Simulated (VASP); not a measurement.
# RuF2 in VASP: notebook

RuF2 is run at these levels: PBE, r2SCAN; tasks: single point.

Program: VASP 6.6.1. These are calculated values, not measurements. Logs are shortened: lines on timing, memory, paths and dates and some standing lists are left out, and cuts for length are marked.

### Step 1. The cell of the first run

The cell holds a slab with vacuum, 3 atoms: a = 3.227 Å, b = 3.227 Å, c = 28.418 Å, α = 90.00°, β = 90.00°, γ = 120.00°.

### Step 2. Single point, PBE

The input, INCAR:

```
SYSTEM = RuF2
PREC = Accurate
ENCUT = 520
EDIFF = 1E-7
ISMEAR = 0
SIGMA = 0.01
LREAL = .False.
LASPH = .True.
NELM = 100
ALGO = Normal
ISIF = 2
LWAVE = .False.
LCHARG = .True.
LDIPOL = .True.
IDIPOL = 3
DIPOL = 0.5 0.5 0.317
GGA = PE
LELF = .True.
LVHAR = .True.
LVACPOTAV = .True.
NBANDS = 21
```

The input, KPOINTS:

```
regular mesh
0
Gamma
  12 12 1
  0 0 0
```

The input, POSCAR:

```
RuF2
1.0
    3.2271038191      0.0000000000      0.0000000000
   -1.6135519096      2.7947538880      0.0000000000
    0.0000000000      0.0000000000     28.4175832864
Ru F
1 2
Direct
    0.0000000000      0.0000000000      0.3167053267
    0.3333333333      0.6666666667      0.3516367207
    0.6666666667      0.3333333333      0.2817739328
```

Potentials or basis: VASP PAW PBE potentials, release 64 (Ru_pv, F).

Launch:

```sh
$ cat potpaw_PBE.64/Ru_pv/POTCAR potpaw_PBE.64/F/POTCAR > POTCAR
$ mpirun -np 1 vasp_std > vasp.out
```

OUTCAR:

```text
SYSTEM = RuF2
   PREC = Accurate
   ENCUT = 520
   EDIFF = 1E-7
   ISMEAR = 0
   LREAL = .False.
   LASPH = .True.
   NELM = 100
   ISIF = 2
   GGA = PE

 ion  position               nearest neighbor table
   1  0.000  0.000  0.317-   3 2.11   3 2.11   3 2.11   2 2.11   2 2.11   2 2.11
   2  0.333  0.667  0.352-   1 2.11   1 2.11   1 2.11
   3  0.667  0.333  0.282-   1 2.11   1 2.11   1 2.11

  LATTYP: Found a hexagonal cell.
 ALAT       =     3.2271038191
 C/A-ratio  =     8.8059092237

  Lattice vectors:

 A1 = (   3.2271038191,   0.0000000000,   0.0000000000)
 A2 = (  -1.6135519096,   2.7947538880,   0.0000000000)
 A3 = (   0.0000000000,   0.0000000000,  28.4175832864)

Analysis of symmetry for initial positions (statically):
=====================================================================
 Subroutine PRICEL returns:
 Original cell was already a primitive cell.

 Routine SETGRP: Setting up the symmetry group for a
 hexagonal supercell.

 Subroutine GETGRP returns: Found 12 space group operations
 (whereof  6 operations were pure point group operations)
 out of a pool of 24 trial point group operations.

The static configuration has the point symmetry C_3v.
 The point group associated with its full space group is D_3d.

Analysis of symmetry for dynamics (positions and initial velocities):
=====================================================================
 Subroutine PRICEL returns:
 Original cell was already a primitive cell.

 Routine SETGRP: Setting up the symmetry group for a
 hexagonal supercell.

 Subroutine GETGRP returns: Found 12 space group operations
 (whereof  6 operations were pure point group operations)
 out of a pool of 24 trial point group operations.

The dynamic configuration has the point symmetry C_3v.
 The point group associated with its full space group is D_3d.

 Subroutine INISYM returns: Found 12 space group operations
 (whereof  6 operations are pure point group operations),
 and found     1 'primitive' translations

----------------------------------------------------------------------------------------

                                     Primitive cell

  volume of cell :     256.2971

  direct lattice vectors                    reciprocal lattice vectors
     3.227103819  0.000000000  0.000000000     0.309875373  0.178906630  0.000000000
    -1.613551910  2.794753888  0.000000000     0.000000000  0.357813260  0.000000000
     0.000000000  0.000000000 28.417583286     0.000000000  0.000000000  0.035189481

  length of vectors
     3.227103819  3.227103819 28.417583286     0.357813260  0.357813260  0.035189481

  position of ions in fractional coordinates (direct lattice)
     0.000000000  0.000000000  0.316705327
     0.333333333  0.666666667  0.351636721
     0.666666667  0.333333333  0.281773933

  ion indices of the primitive-cell ions
   primitive index   ion index
                 1           1
                 2           2
                 3           3

----------------------------------------------------------------------------------------

 KPOINTS: regular mesh

Automatic generation of k-mesh.
 Grid dimensions read from file:
 generate k-points for:   12   12    1

 Generating k-lattice:

  Cartesian coordinates                     Fractional coordinates (reciprocal lattice)
     0.025822948  0.014908886  0.000000000     0.083333333 -0.000000000  0.000000000
     0.000000000  0.029817772  0.000000000     0.000000000  0.083333333  0.000000000
     0.000000000  0.000000000  0.035189481     0.000000000  0.000000000  1.000000000

  Length of vectors
     0.029817772  0.029817772  0.035189481

  Shift w.r.t. Gamma in fractional coordinates (k-lattice)
     0.000000000  0.000000000  0.000000000

 Subroutine IBZKPT returns following result:
 ===========================================

 Found     19 irreducible k-points:

 Following reciprocal coordinates:
            Coordinates               Weight
  0.000000  0.000000  0.000000      1.000000
  0.083333  0.000000  0.000000      6.000000
  0.166667  0.000000  0.000000      6.000000
  0.250000 -0.000000  0.000000      6.000000
  0.333333 -0.000000  0.000000      6.000000
  0.416667 -0.000000  0.000000      6.000000
[... 11 lines left out ...]
  0.333333  0.250000  0.000000     12.000000
  0.333333  0.333333  0.000000      2.000000
   k-points           NKPTS =     19   k-points in BZ     NKDIM =     19   number of bands    NBANDS=     21
   number of dos      NEDOS =    301   number of ions     NIONS =      3
   total plane-waves  NPLWV = 124416
   dimension x,y,z NGX =    24 NGY =   24 NGZ =  216
   dimension x,y,z NGXF=    48 NGYF=   48 NGZF=  432
   ions per type =               1   2
   NGX,Y,Z   is equivalent  to a cutoff of  12.36, 12.36, 12.64 a.u.
   NGXF,Y,Z  is equivalent  to a cutoff of  24.73, 24.73, 25.27 a.u.
 SYSTEM =  RuF2
   PREC   = accura    normal or accurate (medium, high low for compatibility)
   ISTART =      0    job   : 0-new  1-cont  2-samecut
   ICHARG =      2    charge: 1-file 2-atom 10-const
   ISPIN  =      1    spin polarized calculation?
   LNONCOLLINEAR =      F non collinear calculations
   LSORBIT =      F    spin-orbit coupling
   LASPH  =      T    aspherical Exc in radial PAW
   ENCUT  =  520.0 eV  38.22 Ry    6.18 a.u.   6.00  6.00 52.84*2*pi/ulx,y,z
   NELM   =    100;   NELMIN=  2; NELMDL= -5     # of ELM steps
   EDIFF  = 0.1E-06   stopping-criterion for ELM
   LREAL  =      F    real-space projection
   EDIFFG = 0.1E-05   stopping-criterion for IOM
   NSW    =      0    number of steps for IOM
   IBRION =     -1    ionic relax: 0-MD 1-quasi-New 2-CG
   NFREE  =      0    steps in history (QN), initial steepest desc. (CG)
   ISIF   =      2    stress and relaxation
   ISYM   =      2    0-nonsym 1-usesym 2-fastsym
   POTIM  = 0.5000    time-step for ionic-motion
   TEBEG  =    0.0;   TEEND  =   0.0 temperature during run
   PSTRESS=    0.0 pullay stress
   NELECT =      28.0000    total number of electrons
   NUPDOWN=      -1.0000    fix difference up-down
   EMIN   =  10.00;   EMAX   =-10.00  energy-range for DOS
   EFERMI =   0.00;   METHOD = LEGACY
   ISMEAR =     0;   SIGMA  =   0.01  broadening in eV -4-tet -1-fermi 0-gaus
   EFERMI_NEDOS =   21; number of points for ismear=-14 and -15
   IALGO  =     38    algorithm
   IMIX   =      4    mixing-type and parameters
     AMIX     =   0.40;   BMIX     =  1.00
     AMIX_MAG =   1.60;   BMIX_MAG =  1.00
  volume/ion in A,a.u.               =      85.43       576.53
  Fermi-wavevector in a.u.,A,eV,Ry     =   0.782612  1.478922  8.333309  0.612481
  Thomas-Fermi vector in A             =   1.886371
   LORBIT       =      0    0 simple, 1 ext, 2 COOP (PROOUT), +10 PAW based schemes
   GGA     = PE    functional components
   LHFCALC =     F    Hartree Fock is set to
   AEXX    =    0.0000 exact exchange contribution
   IVDW    =     0    specifies the selected vdW correction
   LEPSILON=     F    determine dielectric tensor
   LRPA    =     F    only Hartree local field effects (RPA)
 non-spin polarized calculation
 Gauss-broadening in eV      SIGMA  =   0.01
  energy-cutoff  :      520.00
  volume of cell :      256.30
 maximum number of plane-waves:      6990
   NGX = 13   NGY = 13   NGZ =105

 dipolmoment           0.000000      0.000000      0.000001 electrons x Angstroem

 number of electron      28.0000013 magnetization

 dipolmoment           0.000000      0.000000     -0.000000 electrons x Angstroem

 Free energy of the ion-electron system (eV)
  ---------------------------------------------------
  ext. energy  EPLUGINS =         0.00000000
  ---------------------------------------------------
  free energy    TOTEN  =       -15.33040662 eV

  energy without entropy =      -15.33040662  energy(sigma->0) =      -15.33040662

 E-fermi :  -3.4919     XC(G=0):  -1.9012

 val. band max:       -3.5431966987   @ k =   0.0000   0.0000   0.0000
 cond. band min:      -2.6774287072   @ k =   0.4167  -0.0000   0.0000
 fundamental gap:      0.8657679915
 Fermi energy:        -3.4918983426

 k-point     1 :       0.0000    0.0000    0.0000
  band No.  band energies     occupation
      1     -46.0728      2.00000
      2     -46.0728      2.00000
      3     -45.7850      2.00000
      4     -29.1616      2.00000
      5     -28.4926      2.00000
      6     -11.6478      2.00000
[... 13 lines left out ...]
     20       1.7874      0.00000
     21       1.7878      0.00000

 k-point     2 :       0.0833    0.0000    0.0000
  band No.  band energies     occupation
      1     -46.0848      2.00000
      2     -46.0752      2.00000
      3     -45.7826      2.00000
      4     -29.1298      2.00000
      5     -28.5097      2.00000
      6     -11.6394      2.00000
[... 13 lines left out ...]
     20       1.9220      0.00000
     21       1.9282      0.00000

 k-point     3 :       0.1667    0.0000    0.0000
  band No.  band energies     occupation
      1     -46.1175      2.00000
      2     -46.0818      2.00000
      3     -45.7760      2.00000
      4     -29.0438      2.00000
      5     -28.5550      2.00000
      6     -11.6023      2.00000
[... 13 lines left out ...]
     20       2.3249      0.00000
     21       2.3410      0.00000
[... 337 lines left out ...]
 k-point    18 :       0.3333    0.2500    0.0000
  band No.  band energies     occupation
      1     -46.2154      2.00000
      2     -46.1627      2.00000
      3     -45.7454      2.00000
      4     -28.7282      2.00000
      5     -28.6746      2.00000
      6     -11.4781      2.00000
[... 13 lines left out ...]
     20       6.3925      0.00000
     21       6.5242      0.00000

 k-point    19 :       0.3333    0.3333    0.0000
  band No.  band energies     occupation
      1     -46.1926      2.00000
      2     -46.1926      2.00000
      3     -45.7442      2.00000
      4     -28.6975      2.00000
      5     -28.6974      2.00000
      6     -11.2613      2.00000
[... 13 lines left out ...]
     20       6.0070      0.00000
     21       7.3370      0.00000

------------------------ aborting loop because EDIFF is reached ----------------------------------------

 vacuum level on the upper side and lower side of the slab       (xc-potential included)        -0.093        -0.089

  FORCE on cell =-STRESS in cart. coord.  units (eV):
  Direction    XX          YY          ZZ          XY          YZ          ZX
  --------------------------------------------------------------------------------------
  -------------------------------------------------------------------------------------
  Total        0.9690760      0.9690760      0.2610225     -0.0000000      0.0000000      0.0000000
  in kB        6.0579371      6.0579371      1.6317175     -0.0000000      0.0000000      0.0000000
  external PRESSURE =       4.5825306 kB  Pullay stress =       0.0000000 kB

 VOLUME and BASIS-vectors are now :
 -----------------------------------------------------------------------------
  energy-cutoff  :      520.00
  volume of cell :      256.30
      direct lattice vectors                 reciprocal lattice vectors
     3.227103819  0.000000000  0.000000000     0.309875373  0.178906630  0.000000000
    -1.613551910  2.794753888  0.000000000     0.000000000  0.357813260  0.000000000
     0.000000000  0.000000000 28.417583286     0.000000000  0.000000000  0.035189481

 POSITION                                       TOTAL-FORCE (eV/Angst)
 -----------------------------------------------------------------------------------
      0.00000      0.00000      9.00000        -0.000000      0.000000      0.000000
     -0.00000      1.86317      9.99267        -0.000000      0.000000      0.182939
      1.61355      0.93158      8.00733         0.000000     -0.000000     -0.182939
 -----------------------------------------------------------------------------------
    total drift:                               -0.000000     -0.000000     -0.000112

  FREE ENERGIE OF THE ION-ELECTRON SYSTEM (eV)
  ---------------------------------------------------
  free  energy   TOTEN  =       -15.3304066177 eV

  energy  without entropy=      -15.3304066177  energy(sigma->0) =      -15.33040662

 vacuum level on the upper side and lower side of the slab         1.506         1.506
```

Run time: 3.8 min. Hardware: 1 thread of Oxide Virtual Turin-like, shared host; peak memory 0.34 GiB.

Results:

```
Free energy                            : -15.3304 eV
Largest force                          : 0.183 eV/Å
Band gap on the k mesh                 : 0.87 eV (least direct gap 1.06 eV)
Ionisation potential of the upper face : 5.05 eV
```

Forces in eV/Å, atoms in the order of the input:
```
Ru   0.000  0.000  0.000
F    0.000  0.000  0.183
F    0.000  0.000 -0.183
```

Levels at points of the mesh, in eV from the valence-band top:
| k point | band 12 | band 13 | band 14 | band 15 | band 16 | band 17 |
| --- | --- | --- | --- | --- | --- | --- |
| (0.00, 0.00, 0.00) | -0.98 | -0.98 | 0.00 | 1.70 | 1.70 | 2.33 |
| (0.50, 0.00, 0.00) | -1.02 | -0.36 | -0.19 | 0.87 | 1.75 | 7.34 |

(Continued in part 2 of 2.)
